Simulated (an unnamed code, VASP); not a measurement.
One calculation of CsI, two programs

```
CELL_PARAMETERS angstrom
4.48308 0.00000 0.00000
0.00000 4.41458 0.00000
0.00000 0.00000 4.48308
ATOMIC_POSITIONS crystal
Cs 0.00000 0.00000 0.00000
I 0.50000 0.50000 0.50000
```

Alike in both runs: task single point; functional PBEsol; k mesh 6 × 6 × 6; occupations gaussian, width 0.02 eV; no spin polarisation.

```csv
,VASP,unnamed code
version,VASP 6.6.1,unnamed code
potentials or method,"VASP PAW PBE potentials, release 64 (Cs_sv, I), cutoff 500 eV","scalar-relativistic, plane waves, PAW"
valence electrons in the cell,16,26
```

|  | VASP | unnamed code | unnamed code less VASP |
| --- | --- | --- | --- |
| gap on the k mesh at the Fermi level (eV) | 3.86 | 3.88 | +0.018 |
| least direct gap on the mesh (eV) | 3.94 | 3.95 | +0.014 |
| pressure (GPa) | 0.5 | 0.4 | -0.07 |
| traceless stress, the component that is largest in VASP (GPa) | 0.19 | 0.19 | 0.000 |

VASP's potentials were made for PBE, not for PBEsol. VASP's potentials hold 16 valence electrons a cell and the unnamed code's 26, so a difference there can come from the potentials and not from the codes.

Neither program's run includes spin-orbit coupling.

Run times:

|  | VASP | unnamed code |
| --- | --- | --- |
| wall time | not given | 5.4 s |
| run on | 1 core | 1 thread |
| processor | AMD EPYC 9R14 (Zen 4) | not recorded |
| launch command | `mpirun -np 1 vasp_std > vasp.out` | `dft run input.yaml --threads 1 --pin off --max-ram 1331MiB --backend cpu --events-out ev --progress --plain --runs-dir out` |

Each time is that of a single run on a host shared with other jobs, which can slow it. A run may also have computed things that aren't shown. The unnamed code was a development build. These times show the scale of the cost.
